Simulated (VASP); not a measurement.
# MgO (Fm-3m) in VASP: single point with PBE

Aim: the single point of MgO with PBE.

Program: VASP 6.6.1. These are calculated values, not measurements. Logs are shortened: lines on timing, memory, paths and dates and some standing lists are left out, and cuts for length are marked.

### Step 1. The cell of the first run

Symmetry: Fm-3m, No. 225, cubic system. The conventional cell has a = 4.292 Å, b = 4.292 Å, c = 4.292 Å, α = 90.00°, β = 90.00°, γ = 90.00°. Mg (site symmetry m-3m) has 6 O at 2.15 Å within 2.8 Å. Within 2.8 Å of O (site symmetry m-3m) lie 6 Mg at 2.15 Å.

### Step 2. Single point, PBE

The input, INCAR:

```
SYSTEM = MgO
PREC     = Accurate       ! precision mode
ENCUT    = 840            ! plane-wave cutoff, eV
EDIFF    = 1E-6           ! SCF threshold, eV
ISMEAR   = -1             ! smearing method
SIGMA    = 0.05           ! smearing width, eV
LREAL    = .False.        ! projectors in reciprocal space
LASPH    = .True.         ! aspherical terms in the spheres
NELM     = 120            ! most SCF steps
ALGO     = Normal         ! electronic algorithm
ISIF     = 2              ! what is computed and relaxed
LWAVE    = .False.        ! write WAVECAR
LCHARG   = .True.         ! write CHGCAR
GGA      = PE             ! functional
LELF     = .True.         ! ELF
LVHAR    = .True.       
NBANDS   = 15             ! bands
GGA_COMPAT= .False.
```

The input, KPOINTS:

```
regular mesh
0
Gamma
  8 8 8
  0 0 0
```

The input, POSCAR:

```
MgO
1.0
    0.0000000000      2.1462000000      2.1462000000
    2.1462000000      0.0000000000      2.1462000000
    2.1462000000      2.1462000000      0.0000000000
Mg O
1 1
Direct
    0.0000000000      0.0000000000      0.0000000000
    0.5000000000      0.5000000000      0.5000000000
```

Potentials or basis: VASP PAW PBE potentials, release 64 (Mg_sv, O).

Launch:

```
$ cat potpaw_PBE.64/Mg_sv/POTCAR potpaw_PBE.64/O/POTCAR > POTCAR
$ mpirun -np 1 vasp_std > vasp.out
```

OUTCAR:

```text
SYSTEM = MgO
   PREC = Accurate
   ENCUT = 840
   EDIFF = 1E-6
   ISMEAR = -1
   LREAL = .False.
   LASPH = .True.
   NELM = 120
   ISIF = 2
   GGA = PE

 ion  position               nearest neighbor table
   1  0.000  0.000  0.000-
   2  0.500  0.500  0.500-

  LATTYP: Found a face centered cubic cell.
 ALAT       =     4.2924000000

  Lattice vectors:

 A1 = (   0.0000000000,   2.1462000000,   2.1462000000)
 A2 = (   2.1462000000,   0.0000000000,   2.1462000000)
 A3 = (   2.1462000000,   2.1462000000,   0.0000000000)

Analysis of symmetry for initial positions (statically):
=====================================================================
 Subroutine PRICEL returns:
 Original cell was already a primitive cell.

 Routine SETGRP: Setting up the symmetry group for a
 face centered cubic supercell.

 Subroutine GETGRP returns: Found 48 space group operations
 (whereof 48 operations were pure point group operations)
 out of a pool of 48 trial point group operations.

The static configuration has the point symmetry O_h .

Analysis of symmetry for dynamics (positions and initial velocities):
=====================================================================
 Subroutine PRICEL returns:
 Original cell was already a primitive cell.

 Routine SETGRP: Setting up the symmetry group for a
 face centered cubic supercell.

 Subroutine GETGRP returns: Found 48 space group operations
 (whereof 48 operations were pure point group operations)
 out of a pool of 48 trial point group operations.

The dynamic configuration has the point symmetry O_h .

 Subroutine INISYM returns: Found 48 space group operations
 (whereof 48 operations are pure point group operations),
 and found     1 'primitive' translations

----------------------------------------------------------------------------------------

                                     Primitive cell

  volume of cell :      19.7715

  direct lattice vectors                    reciprocal lattice vectors
     0.000000000  2.146200000  2.146200000    -0.232969900  0.232969900  0.232969900
     2.146200000  0.000000000  2.146200000     0.232969900 -0.232969900  0.232969900
     2.146200000  2.146200000  0.000000000     0.232969900  0.232969900 -0.232969900

  length of vectors
     3.035185148  3.035185148  3.035185148     0.403515704  0.403515704  0.403515704

  position of ions in fractional coordinates (direct lattice)
     0.000000000  0.000000000  0.000000000
     0.500000000  0.500000000  0.500000000

  ion indices of the primitive-cell ions
[... 85 lines left out ...]
   PSTRESS=    0.0 pullay stress
   NELECT =      16.0000    total number of electrons
   NUPDOWN=      -1.0000    fix difference up-down
   EMIN   =  10.00;   EMAX   =-10.00  energy-range for DOS
   EFERMI =   0.00;   METHOD = LEGACY
   ISMEAR =    -1;   SIGMA  =   0.05  broadening in eV -4-tet -1-fermi 0-gaus
   EFERMI_NEDOS =   21; number of points for ismear=-14 and -15
   IALGO  =     38    algorithm
   IMIX   =      4    mixing-type and parameters
     AMIX     =   0.40;   BMIX     =  1.00
     AMIX_MAG =   1.60;   BMIX_MAG =  1.00
  volume/ion in A,a.u.               =       9.89        66.71
  Fermi-wavevector in a.u.,A,eV,Ry     =   1.525579  2.882926 31.666071  2.327391
  Thomas-Fermi vector in A             =   2.633730
   LORBIT       =      0    0 simple, 1 ext, 2 COOP (PROOUT), +10 PAW based schemes
   GGA     = PE    functional components
   LHFCALC =     F    Hartree Fock is set to
   AEXX    =    0.0000 exact exchange contribution
   IVDW    =     0    specifies the selected vdW correction
   LEPSILON=     F    determine dielectric tensor
   LRPA    =     F    only Hartree local field effects (RPA)
 non-spin polarized calculation
  energy-cutoff  :      840.00
  volume of cell :       19.77
 maximum number of plane-waves:      1108
 NGX is ok and might be reduce to    30

 number of electron      15.9999995 magnetization

 Free energy of the ion-electron system (eV)
  ---------------------------------------------------
  ext. energy  EPLUGINS =         0.00000000
  ---------------------------------------------------
  free energy    TOTEN  =       -11.88008938 eV

  energy without entropy =      -11.88008938  energy(sigma->0) =      -11.88008938

 E-fermi :   3.7793     XC(G=0): -11.1092

 val. band max:        2.5205505476   @ k =   0.0000   0.0000   0.0000
 cond. band min:       6.7296801364   @ k =   0.0000   0.0000   0.0000
 fundamental gap:      4.2091295888
 Fermi energy:         3.7792508594

 k-point     1 :       0.0000    0.0000    0.0000
  band No.  band energies     occupation
      1     -69.9489      2.00000
      2     -36.6801      2.00000
      3     -36.6801      2.00000
      4     -36.6801      2.00000
      5     -14.4498      2.00000
      6       2.5206      2.00000
      7       2.5206      2.00000
      8       2.5206      2.00000
      9       6.7297      0.00000
     10      18.0031      0.00000
     11      18.0031      0.00000
     12      18.0031      0.00000
     13      21.7690      0.00000
     14      23.4866      0.00000
[... 401 lines left out ...]
      2     -36.7379      2.00000
      3     -36.7043      2.00000
      4     -36.6932      2.00000
      5     -13.1544      2.00000
      6      -1.2532      2.00000
      7       0.7167      2.00000
      8       1.6077      2.00000
      9      11.8025      0.00000
     10      14.1759      0.00000
     11      15.4598      0.00000
     12      18.7574      0.00000
     13      22.3956      0.00000
     14      23.8625      0.00000
     15      27.8159      0.00000

 [... further k-points ...]

------------------------ aborting loop because EDIFF is reached ----------------------------------------

  FORCE on cell =-STRESS in cart. coord.  units (eV):
  Direction    XX          YY          ZZ          XY          YZ          ZX
  --------------------------------------------------------------------------------------
  -------------------------------------------------------------------------------------
  Total       -0.4708940     -0.4708940     -0.4708940     -0.0000000      0.0000000      0.0000000
  in kB      -38.1586640    -38.1586640    -38.1586640     -0.0000000      0.0000000      0.0000000
  external PRESSURE =     -38.1586640 kB  Pullay stress =       0.0000000 kB

 VOLUME and BASIS-vectors are now :
 -----------------------------------------------------------------------------
  energy-cutoff  :      840.00
  volume of cell :       19.77
      direct lattice vectors                 reciprocal lattice vectors
     0.000000000  2.146200000  2.146200000    -0.232969900  0.232969900  0.232969900
     2.146200000  0.000000000  2.146200000     0.232969900 -0.232969900  0.232969900
     2.146200000  2.146200000  0.000000000     0.232969900  0.232969900 -0.232969900

 POSITION                                       TOTAL-FORCE (eV/Angst)
 -----------------------------------------------------------------------------------
      0.00000      0.00000      0.00000        -0.000000      0.000000     -0.000000
      2.14620      2.14620      2.14620         0.000000     -0.000000      0.000000
 -----------------------------------------------------------------------------------
    total drift:                                0.000000      0.000000      0.000000

  FREE ENERGIE OF THE ION-ELECTRON SYSTEM (eV)
  ---------------------------------------------------
  free  energy   TOTEN  =       -11.8800893835 eV

  energy  without entropy=      -11.8800893835  energy(sigma->0) =      -11.88008938
```

OSZICAR:

```text
N       E                     dE             d eps       ncg     rms          rms(c)
DAV:   1     0.156196179670E+03    0.15620E+03   -0.13256E+04   870   0.173E+03
DAV:   2    -0.787539896514E+01   -0.16407E+03   -0.15428E+03  1031   0.426E+02
DAV:   3    -0.133855282986E+02   -0.55101E+01   -0.54751E+01  1184   0.755E+01
DAV:   4    -0.134731145969E+02   -0.87586E-01   -0.87583E-01   954   0.948E+00
DAV:   5    -0.134747667547E+02   -0.16522E-02   -0.16521E-02  1124   0.105E+00    0.862E+00
DAV:   6    -0.119074254134E+02    0.15673E+01   -0.26743E+00   919   0.147E+01    0.293E+00
DAV:   7    -0.118918462251E+02    0.15579E-01   -0.13022E-01  1052   0.337E+00    0.176E+00
DAV:   8    -0.118809413248E+02    0.10905E-01   -0.40299E-02  1073   0.227E+00    0.332E-01
DAV:   9    -0.118798802319E+02    0.10611E-02   -0.35997E-03   982   0.544E-01    0.101E-01
DAV:  10    -0.118801006621E+02   -0.22043E-03   -0.29376E-04  1108   0.190E-01    0.520E-02
DAV:  11    -0.118800892776E+02    0.11385E-04   -0.27736E-05  1059   0.563E-02    0.576E-03
DAV:  12    -0.118800893835E+02   -0.10597E-06   -0.68089E-07   806   0.124E-02
   1 F= -.11880089E+02 E0= -.11880089E+02  d E =-.382837E-12
```

stdout:

```text
POSCAR found type information on POSCAR MgO
 POSCAR found :  2 types and       2 ions
 scaLAPACK will be used
 LDA part: xc-table for (Slater+PW92), standard interpolation
 POSCAR, INCAR and KPOINTS ok, starting setup
 FFT: planning ... GRIDC
 FFT: planning ... GRID_SOFT
 FFT: planning ... GRID
 WAVECAR not read
 entering main loop
```

Wall time 13 s (1 thread of Intel Xeon Platinum 8488C (Sapphire Rapids), shared host); peak memory 0.16 GiB.

Results:

| Quantity | Value |
| --- | --- |
| Free energy | -11.8801 eV |
| Pressure | -3.8 GPa |
| Band gap on the k mesh | 4.21 eV |

Levels at points of the mesh, in eV from the valence-band top:
```
           k point  band 4  band 5  band 6  band 7  band 8  band 9  band 10  band 11  band 12  band 13
(0.00, 0.00, 0.00)  -39.20  -16.97    0.00    0.00    0.00    4.21    15.48    15.48    15.48    19.25
(0.50, 0.00, 0.00)  -39.21  -15.80   -4.37   -0.59   -0.59    7.55    11.98    15.76    15.76    20.11
(0.50, 0.50, 0.00)  -39.22  -15.60   -3.83   -1.26   -1.26    9.05     9.40    12.51    18.15    18.15
```

Caveat: the cell stands under tension.
